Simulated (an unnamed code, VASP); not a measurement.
**Two plane-wave programs on GaAs**

Contents of INCAR:

```
SYSTEM = GaAs
  PREC = Accurate
  ENCUT = 500
  EDIFF = 1E-6
  ISMEAR = 0
  SIGMA = 0.01
  LREAL = .FALSE.
  LASPH = .TRUE.
  NELM = 120
  ALGO = Normal
  ISIF = 2
  LWAVE = .FALSE.
  LCHARG = .FALSE.
  GGA = PS
  NBANDS = 16
  GGA_COMPAT = .FALSE.
```

Contents of KPOINTS:

```
regular mesh
0
G
  10 10 10
  0 0 0
```

Contents of POSCAR:

```
GaAs
1.0
    0.0000000000      2.8295183095      2.8295183095
    2.8295183095      0.0000000000      2.8295183095
    2.8295183095      2.8295183095      0.0000000000
Ga As
1 1
Direct
    0.0000000000      0.0000000000      0.0000000000
    0.2500000000      0.2500000000      0.2500000000
```

Input for the unnamed code:

```yaml
crystal:
  lattice:
    - [0.0, 2.8295183142, 2.8295183142]
    - [2.8295183142, 0.0, 2.8295183142]
    - [2.8295183142, 2.8295183142, 0.0]
  atoms:
    - { symbol: Ga, position: [0.0, 0.0, 0.0] }
    - { symbol: As, position: [0.25, 0.25, 0.25] }
basis:
  ecutwfc: 420
kpoints:
  mp_grid: { grid: [10, 10, 10] }
  band_path:
    path:
      - [0.0, 0.0, 0.0]
      - [0.0, 0.0, 0.0]
      - [0.0, 0.0, 0.0]
      - [0.0, 0.0, 0.0]
      - [0.0, 0.0, 0.0]
      - [0.0, 0.0, 0.0]
      - [0.0, 0.0, 0.0]
      - [0.0, 0.0, 0.0]
      - [0.0, 0.0, 0.0]
      - [0.0, 0.0, 0.0]
      - [0.0, 0.0, 0.0]
      - [0.0, 0.0, 0.0]
      - [0.0, 0.0, 0.0]
      - [0.0, 0.0, 0.0]
      - [0.0, 0.0, 0.0]
      - [0.0, 0.0, 0.0]
      - [0.0, 0.0, 0.0]
      - [0.0, 0.0, 0.0]
      - [0.0, 0.0, 0.0]
      - [0.0, 0.0, 0.0]
      - [0.0, 0.0, 0.0]
      - [0.0, 0.0, 0.0]
      - [0.0, 0.0, 0.0]
      - [0.0, 0.0, 0.0]
      - [0.0, 0.0, 0.0]
      - [0.0, 0.0, 0.0]
      - [0.3, 0.3, 0.0]
      - [0.3166666667, 0.3166666667, 0.0]
      - [0.3333333333, 0.3333333333, 0.0]
      - [0.35, 0.35, 0.0]
      - [0.3666666667, 0.3666666667, 0.0]
      - [0.3833333333, 0.3833333333, 0.0]
      - [0.4, 0.4, 0.0]
      - [0.4166666667, 0.4166666667, 0.0]
      - [0.4333333333, 0.4333333333, 0.0]
      - [0.45, 0.45, 0.0]
      - [0.4666666667, 0.4666666667, 0.0]
      - [0.4833333333, 0.4833333333, 0.0]
      - [0.5, 0.5, 0.0]
      - [0.5, 0.5, 0.5]
      - [0.5, 0.5, 0.5]
      - [0.5, 0.5, 0.5]
      - [0.5, 0.5, 0.5]
      - [0.5, 0.5, 0.5]
      - [0.5, 0.5, 0.5]
      - [0.5, 0.5, 0.5]
      - [0.5, 0.5, 0.5]
      - [0.5, 0.5, 0.5]
      - [0.5, 0.5, 0.5]
      - [0.5, 0.5, 0.5]
      - [0.5, 0.5, 0.5]
      - [0.5, 0.5, 0.5]
    npoints: 1
hamiltonian:
  xc: pbesol
  pseudopotentials: { kind: paw }
scf:
  occupations: { method: fixed }
  n_extra_bands: 5
output:
  eigenvalues: true
```

Alike in both runs: task single point; functional PBEsol; k mesh 10 × 10 × 10; no spin polarisation.

```csv
,VASP,unnamed code
version,VASP 6.6.1,unnamed code
potentials or method,"VASP PAW PBE potentials, release 64 (Ga_d, As)","scalar-relativistic, plane waves, PAW"
plane-wave cutoff (eV),500,420
occupations,"gaussian, width 0.01 eV",fixed
valence electrons in the cell,18,28
```

```csv
,VASP,unnamed code,unnamed code less VASP
gap on the k mesh at the Fermi level (eV),0.43,0.42,-0.014
least direct gap on the mesh (eV),0.43,0.42,-0.014
```

VASP's potentials were made for PBE, not for PBEsol. VASP's potentials hold 18 valence electrons a cell and the unnamed code's 28, so a difference there can come from the potentials and not from the codes.

How long it took:

|  | unnamed code | VASP |
| --- | --- | --- |
| wall time | 0.78 s | not given |
| run on | 4 threads | 1 core |
| processor | Intel Xeon 6975P-C (Granite Rapids) | Intel Xeon 8259CL |
| launch command | `dft run input.yaml --threads 4 --pin off --max-ram 8192MiB --backend cpu --events-out ev --progress --plain --runs-dir out` | `mpirun -np 1 vasp_std > vasp.out` |

Each time is that of a single run on a shared host, so it is rough. A run may also have computed things that aren't shown. The unnamed code was a development build.
